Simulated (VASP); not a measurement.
# OH2 in VASP: further runs

Aim: see how the results for OH2 move with the level of theory and the settings. Levels: RPBE, PBE+D4. Tasks: single point.

Program: VASP 6.6.1. These are calculated values, not measurements. Logs are shortened: lines on timing, memory, paths and dates and some standing lists are left out, and cuts for length are marked.

## 1. The cell of the first run

The cell holds a molecule in a box, 3 atoms: a = 12.015 Å, b = 12.515 Å, c = 13.015 Å, α = 90.00°, β = 90.00°, γ = 90.00°.

## 2. Single point, RPBE

File INCAR:

```
SYSTEM = H2O
PREC = Accurate
ENCUT = 520
EDIFF = 1E-6
ISMEAR = 0
SIGMA = 0.005
LREAL = .FALSE.
LASPH = .TRUE.
NELM = 120
ALGO = Normal
ISIF = 2
LWAVE = .FALSE.
LCHARG = .FALSE.
GGA = RP
NBANDS = 11
GGA_COMPAT = .FALSE.
NELMDL = -8
```

File KPOINTS:

```
Automatic mesh
0
G
  1 1 1
  0 0 0
```

File POSCAR:

```
H2O
1.0
   12.0145847441      0.0000000000      0.0000000000
    0.0000000000     12.5145847441      0.0000000000
    0.0000000000      0.0000000000     13.0145847441
O H
1 2
Direct
    0.5067773200      0.5001991600      0.5299272700
    0.5021062600      0.5685485300      0.4951376300
    0.5034889600      0.4483116600      0.4747005300
```

Potentials or basis: VASP PAW PBE potentials, release 64 (O, H).

Started as:

```bash
> cat potpaw_PBE.64/O/POTCAR potpaw_PBE.64/H/POTCAR > POTCAR
> mpirun -np 1 vasp_gam > vasp.out
```

OUTCAR:

```text
SYSTEM = H2O
   PREC = Accurate
   ENCUT = 520
   EDIFF = 1E-6
   ISMEAR = 0
   LREAL = .FALSE.
   LASPH = .TRUE.
   NELM = 120
   ISIF = 2
   GGA = RP
   NELMDL = -8

 ion  position               nearest neighbor table
   1  0.507  0.500  0.530-   2 0.97   3 0.97
   2  0.502  0.569  0.495-   1 0.97
   3  0.503  0.448  0.475-   1 0.97

  LATTYP: Found a simple orthorhombic cell.
 ALAT       =    12.0145847441
 B/A-ratio  =     1.0416160867
 C/A-ratio  =     1.0832321733

  Lattice vectors:

 A1 = (  12.0145847441,   0.0000000000,   0.0000000000)
 A2 = (   0.0000000000,  12.5145847441,   0.0000000000)
 A3 = (   0.0000000000,   0.0000000000,  13.0145847441)

Analysis of symmetry for initial positions (statically):
=====================================================================
 Subroutine PRICEL returns:
 Original cell was already a primitive cell.

 Routine SETGRP: Setting up the symmetry group for a
 simple orthorhombic supercell.

 Subroutine GETGRP returns: Found  1 space group operations
 (whereof  1 operations were pure point group operations)
 out of a pool of  8 trial point group operations.

The static configuration has the point symmetry C_1 .

Analysis of symmetry for dynamics (positions and initial velocities):
=====================================================================
 Subroutine PRICEL returns:
 Original cell was already a primitive cell.

 Routine SETGRP: Setting up the symmetry group for a
 simple orthorhombic supercell.

 Subroutine GETGRP returns: Found  1 space group operations
 (whereof  1 operations were pure point group operations)
 out of a pool of  8 trial point group operations.

The dynamic configuration has the point symmetry C_1 .

 Subroutine INISYM returns: Found  1 space group operations
 (whereof  1 operations are pure point group operations),
 and found     1 'primitive' translations

----------------------------------------------------------------------------------------

                                     Primitive cell

  volume of cell :    1956.8409

  direct lattice vectors                    reciprocal lattice vectors
    12.014584744  0.000000000  0.000000000     0.083232173  0.000000000  0.000000000
     0.000000000 12.514584744  0.000000000     0.000000000  0.079906766  0.000000000
     0.000000000  0.000000000 13.014584744     0.000000000  0.000000000  0.076836873

  length of vectors
    12.014584744 12.514584744 13.014584744     0.083232173  0.079906766  0.076836873

  position of ions in fractional coordinates (direct lattice)
     0.506777320  0.500199160  0.529927270
     0.502106260  0.568548530  0.495137630
     0.503488960  0.448311660  0.474700530

  ion indices of the primitive-cell ions
   primitive index   ion index
                 1           1
                 2           2
                 3           3

----------------------------------------------------------------------------------------

 KPOINTS: Automatic mesh

Automatic generation of k-mesh.
 Grid dimensions read from file:
 generate k-points for:    1    1    1

 Generating k-lattice:

  Cartesian coordinates                     Fractional coordinates (reciprocal lattice)
     0.083232173  0.000000000  0.000000000     1.000000000  0.000000000  0.000000000
     0.000000000  0.079906766  0.000000000     0.000000000  1.000000000  0.000000000
     0.000000000  0.000000000  0.076836873     0.000000000  0.000000000  1.000000000

  Length of vectors
     0.083232173  0.079906766  0.076836873

  Shift w.r.t. Gamma in fractional coordinates (k-lattice)
     0.000000000  0.000000000  0.000000000

 Subroutine IBZKPT returns following result:
 ===========================================

 Found      1 irreducible k-points:

 Following reciprocal coordinates:
            Coordinates               Weight
  0.000000  0.000000  0.000000      1.000000
   k-points           NKPTS =      1   k-points in BZ     NKDIM =      1   number of bands    NBANDS=     11
   number of dos      NEDOS =    301   number of ions     NIONS =      3
   total plane-waves  NPLWV = 846720
   dimension x,y,z NGX =    90 NGY =   96 NGZ =   98
   dimension x,y,z NGXF=   180 NGYF=  192 NGZF=  196
   ions per type =               1   2
   NGX,Y,Z   is equivalent  to a cutoff of  12.45, 12.75, 12.52 a.u.
   NGXF,Y,Z  is equivalent  to a cutoff of  24.91, 25.51, 25.04 a.u.
 SYSTEM =  H2O
   PREC   = accura    normal or accurate (medium, high low for compatibility)
   ISTART =      0    job   : 0-new  1-cont  2-samecut
   ICHARG =      2    charge: 1-file 2-atom 10-const
   ISPIN  =      1    spin polarized calculation?
   LNONCOLLINEAR =      F non collinear calculations
   LSORBIT =      F    spin-orbit coupling
   LASPH  =      T    aspherical Exc in radial PAW
   ENCUT  =  520.0 eV  38.22 Ry    6.18 a.u.  22.34 23.27 24.20*2*pi/ulx,y,z
   NELM   =    120;   NELMIN=  2; NELMDL= -8     # of ELM steps
   EDIFF  = 0.1E-05   stopping-criterion for ELM
   LREAL  =      F    real-space projection
   EDIFFG = 0.1E-04   stopping-criterion for IOM
   NSW    =      0    number of steps for IOM
   IBRION =     -1    ionic relax: 0-MD 1-quasi-New 2-CG
   NFREE  =      0    steps in history (QN), initial steepest desc. (CG)
   ISIF   =      2    stress and relaxation
   ISYM   =      2    0-nonsym 1-usesym 2-fastsym
   POTIM  = 0.5000    time-step for ionic-motion
   TEBEG  =    0.0;   TEEND  =   0.0 temperature during run
   PSTRESS=    0.0 pullay stress
   NELECT =       8.0000    total number of electrons
   NUPDOWN=      -1.0000    fix difference up-down
   EMIN   =  10.00;   EMAX   =-10.00  energy-range for DOS
   EFERMI =   0.00;   METHOD = LEGACY
   ISMEAR =     0;   SIGMA  =   0.01  broadening in eV -4-tet -1-fermi 0-gaus
   EFERMI_NEDOS =   21; number of points for ismear=-14 and -15
   IALGO  =     38    algorithm
   IMIX   =      4    mixing-type and parameters
     AMIX     =   0.40;   BMIX     =  1.00
     AMIX_MAG =   1.60;   BMIX_MAG =  1.00
  volume/ion in A,a.u.               =     652.28      4401.80
  Fermi-wavevector in a.u.,A,eV,Ry     =   0.261770  0.494673  0.932318  0.068523
  Thomas-Fermi vector in A             =   1.090972
   LORBIT       =      0    0 simple, 1 ext, 2 COOP (PROOUT), +10 PAW based schemes
   GGA     = RP    functional components
   LHFCALC =     F    Hartree Fock is set to
   AEXX    =    0.0000 exact exchange contribution
   IVDW    =     0    specifies the selected vdW correction
   LEPSILON=     F    determine dielectric tensor
   LRPA    =     F    only Hartree local field effects (RPA)
 non-spin polarized calculation
 Gauss-broadening in eV      SIGMA  =   0.01
  energy-cutoff  :      520.00
  volume of cell :     1956.84
 maximum number of plane-waves:     26310
 NGX is ok and might be reduce to    90

 number of electron       7.9999998 magnetization

 Free energy of the ion-electron system (eV)
  ---------------------------------------------------
  ext. energy  EPLUGINS =         0.00000000
  ---------------------------------------------------
  free energy    TOTEN  =       -14.16647738 eV

  energy without entropy =      -14.16647738  energy(sigma->0) =      -14.16647738

 E-fermi :  -7.0787     XC(G=0):  -0.3083

 val. band max:       -7.1360852981   @ k =   0.0000   0.0000   0.0000
 cond. band min:      -1.0407187607   @ k =   0.0000   0.0000   0.0000
 fundamental gap:      6.0953665375
 Fermi energy:        -7.0787083863

 k-point     1 :       0.0000    0.0000    0.0000
  band No.  band energies     occupation
      1     -25.3370      2.00000
      2     -13.0257      2.00000
      3      -9.2372      2.00000
      4      -7.1361      2.00000
      5      -1.0407      0.00000
      6       0.2171      0.00000
      7       0.4272      0.00000
      8       0.6793      0.00000
      9       0.7545      0.00000
     10       0.8668      0.00000
     11       0.9245      0.00000

------------------------ aborting loop because EDIFF is reached ----------------------------------------

  FORCE on cell =-STRESS in cart. coord.  units (eV):
  Direction    XX          YY          ZZ          XY          YZ          ZX
  --------------------------------------------------------------------------------------
  -------------------------------------------------------------------------------------
  Total       -0.0582122      0.1394828      0.0200853     -0.0034507      0.0195325      0.0066282
  in kB       -0.0476616      0.1142025      0.0164450     -0.0028253      0.0159924      0.0054269
  external PRESSURE =       0.0276620 kB  Pullay stress =       0.0000000 kB

 VOLUME and BASIS-vectors are now :
 -----------------------------------------------------------------------------
  energy-cutoff  :      520.00
  volume of cell :     1956.84
      direct lattice vectors                 reciprocal lattice vectors
    12.014584744  0.000000000  0.000000000     0.083232173  0.000000000  0.000000000
     0.000000000 12.514584744  0.000000000     0.000000000  0.079906766  0.000000000
     0.000000000  0.000000000 13.014584744     0.000000000  0.000000000  0.076836873

 POSITION                                       TOTAL-FORCE (eV/Angst)
 -----------------------------------------------------------------------------------
      6.08872      6.25978      6.89678         0.012177     -0.025628      0.141140
      6.03260      7.11515      6.44401        -0.007445      0.142203     -0.047664
      6.04921      5.61043      6.17803        -0.004733     -0.116576     -0.093476
 -----------------------------------------------------------------------------------
    total drift:                                0.000664      0.000035     -0.000303

  FREE ENERGIE OF THE ION-ELECTRON SYSTEM (eV)
  ---------------------------------------------------
  free  energy   TOTEN  =       -14.1664773847 eV

  energy  without entropy=      -14.1664773847  energy(sigma->0) =      -14.16647738
```

Wall time 2.5 min (1 thread of Intel Xeon 8481C, shared host); peak memory 1.3 GiB.

Results:

* Free energy: -14.1665 eV
* Largest force: 0.150 eV/Å
* Gap between the frontier levels: 6.10 eV

Forces in eV/Å, atoms in the order of the input:
```
O    0.012 -0.026  0.141
H   -0.007  0.142 -0.048
H   -0.005 -0.117 -0.093
```

Levels at points of the mesh, in eV from the valence-band top:
```csv
k point,band 1,band 2,band 3,band 4,band 5,band 6,band 7,band 8,band 9
"(0.00, 0.00, 0.00)",-18.20,-5.89,-2.10,0.00,6.10,7.35,7.56,7.82,7.89
```

Caveat: the PAW data sets were made with another functional, which shifts forces and pressure a little.

## 3. Single point, PBE+D4

File INCAR:

```
SYSTEM = H2O
ALGO = Normal
EDIFF = 1E-6
ENCUT = 520
GGA = PE
GGA_COMPAT = .FALSE.
ISIF = 2
ISMEAR = 0
IVDW = 13
LASPH = .TRUE.
LCHARG = .FALSE.
LREAL = .FALSE.
LWAVE = .FALSE.
NBANDS = 11
NELM = 120
NELMDL = -8
PREC = Accurate
SIGMA = 0.005
```

File KPOINTS:

```
k-points
0
G
  1 1 1
  0 0 0
```

POSCAR is that of step 2.

Potentials or basis: VASP PAW PBE potentials, release 64 (O, H).

Started as:

```bash
> cat potpaw_PBE.64/O/POTCAR potpaw_PBE.64/H/POTCAR > POTCAR
> mpirun -np 1 vasp_gam > vasp.out
```

It took 2.9 min on 1 thread of Intel Xeon 8481C, shared host; peak memory 1.3 GiB.

It converged, with:

* Free energy: -14.2375 eV
* Largest force: 0.140 eV/Å
* Gap between the frontier levels: 6.22 eV
* Dispersion energy per atom: -0.002 eV

Forces on the atoms (eV/Å):
```
O    0.008 -0.017  0.093
H   -0.005  0.138 -0.023
H   -0.003 -0.120 -0.069
```

Levels at points of the mesh, in eV from the valence-band top:
| k point | band 1 | band 2 | band 3 | band 4 | band 5 | band 6 | band 7 | band 8 |
| --- | --- | --- | --- | --- | --- | --- | --- | --- |
| (0.00, 0.00, 0.00) | -18.11 | -5.87 | -2.08 | 0.00 | 6.22 | 7.40 | 7.66 | 7.89 |

## 4. Single point, PBE+D4

File INCAR:

```
ALGO = Normal
EDIFF = 1E-6
ENCUT = 520
GGA = PE
GGA_COMPAT = False
ISIF = 2
ISMEAR = 0
IVDW = 13
LASPH = True
LCHARG = True
LELF = True
LREAL = False
LVHAR = True
LWAVE = False
NBANDS = 11
NELM = 120
NELMDL = -8
PREC = Accurate
SIGMA = 0.005
```

File KPOINTS:

```
k-points
0
Gamma
  1 1 1
```

POSCAR is that of step 3.

Potentials or basis: VASP PAW PBE potentials, release 64 (O, H).

Started as:

```bash
> cat potpaw_PBE.64/O/POTCAR potpaw_PBE.64/H/POTCAR > POTCAR
> mpirun -np 1 vasp_gam > vasp.out
```

OUTCAR:

```text
EDIFF = 1E-6
   ENCUT = 520
   GGA = PE
   ISIF = 2
   ISMEAR = 0
   IVDW = 13
   LASPH = True
   LREAL = False
   NELM = 120
   NELMDL = -8
   PREC = Accurate

 ion  position               nearest neighbor table
   1  0.507  0.500  0.530-   2 0.97   3 0.97
   2  0.502  0.569  0.495-   1 0.97
   3  0.503  0.448  0.475-   1 0.97

  LATTYP: Found a simple orthorhombic cell.
 ALAT       =    12.0145847441
[... 184 lines left out ...]

  DFT-D4 for vdW energy calculation

  Edisp (eV):   -0.00539

  FORCE on cell =-STRESS in cart. coord.  units (eV):
  Direction    XX          YY          ZZ          XY          YZ          ZX
  --------------------------------------------------------------------------------------
  -------------------------------------------------------------------------------------
  Total      -0.05855     0.13973    -0.00750    -0.00309     0.02456     0.00441
  in kB      -0.04794     0.11441    -0.00614    -0.00253     0.02011     0.00361
  external pressure =        0.02 kB  Pullay stress =        0.00 kB

 VOLUME and BASIS-vectors are now :
 -----------------------------------------------------------------------------
  energy-cutoff  :      520.00
  volume of cell :     1956.84
      direct lattice vectors                 reciprocal lattice vectors
    12.014584744  0.000000000  0.000000000     0.083232173  0.000000000  0.000000000
     0.000000000 12.514584744  0.000000000     0.000000000  0.079906766  0.000000000
     0.000000000  0.000000000 13.014584744     0.000000000  0.000000000  0.076836873

 POSITION                                       TOTAL-FORCE (eV/Angst)
 -----------------------------------------------------------------------------------
      6.08872      6.25978      6.89678         0.008228     -0.017074      0.092677
      6.03260      7.11515      6.44401        -0.005472      0.137533     -0.023499
      6.04921      5.61043      6.17803        -0.002756     -0.120460     -0.069177
 -----------------------------------------------------------------------------------
    total drift:                                0.000658      0.000034     -0.000277

  FREE ENERGIE OF THE ION-ELECTRON SYSTEM (eV)
  ---------------------------------------------------
  free  energy   TOTEN  =       -14.2375065805 eV

  energy  without entropy=      -14.2375065805  energy(sigma->0) =      -14.23750658
```

OSZICAR:

```text
N       E                     dE             d eps       ncg     rms          rms(c)
DAV:   1     0.785838295067E+02    0.78584E+02   -0.17585E+03    30   0.343E+02
DAV:   2     0.144625875844E+02   -0.64121E+02   -0.62997E+02    41   0.492E+01
DAV:   3    -0.146500907751E+02   -0.29113E+02   -0.29097E+02    36   0.604E+01
[... 17 lines left out ...]
DAV:  21    -0.142320988422E+02   -0.33342E-04   -0.65884E-07    22   0.376E-03    0.648E-04
DAV:  22    -0.142321128668E+02   -0.14025E-04   -0.32576E-07    22   0.215E-03    0.422E-04
DAV:  23    -0.142321156214E+02   -0.27546E-05   -0.60321E-08    22   0.111E-03    0.961E-05
DAV:  24    -0.142321176134E+02   -0.19921E-05   -0.19820E-08    22   0.582E-04    0.606E-05
DAV:  25    -0.142321183652E+02   -0.75179E-06   -0.45779E-09    22   0.296E-04
   1 F= -.14237507E+02 E0= -.14237507E+02  d E =-.914549E-39
```

stdout:

```text
POSCAR found type information on POSCAR O H
 POSCAR found :  2 types and       3 ions
 scaLAPACK will be used
 LDA part: xc-table for (Slater+PW92), standard interpolation
 POSCAR, INCAR and KPOINTS ok, starting setup
 FFT: planning ... GRIDC
 FFT: planning ... GRID_SOFT
 FFT: planning ... GRID
 WAVECAR not read
 entering main loop
```

It took 3.4 min on 1 thread of Intel Xeon 8481C, shared host; peak memory 1.3 GiB.

What came out:

| Item | Value |
| --- | --- |
| Free energy | -14.2375 eV |
| Largest force | 0.140 eV/Å |
| Gap between the frontier levels | 6.22 eV |
| Dispersion energy per atom | -0.002 eV |

Forces in eV/Å, atoms in the order of the input:
```
O    0.008 -0.017  0.093
H   -0.005  0.138 -0.023
H   -0.003 -0.120 -0.069
```
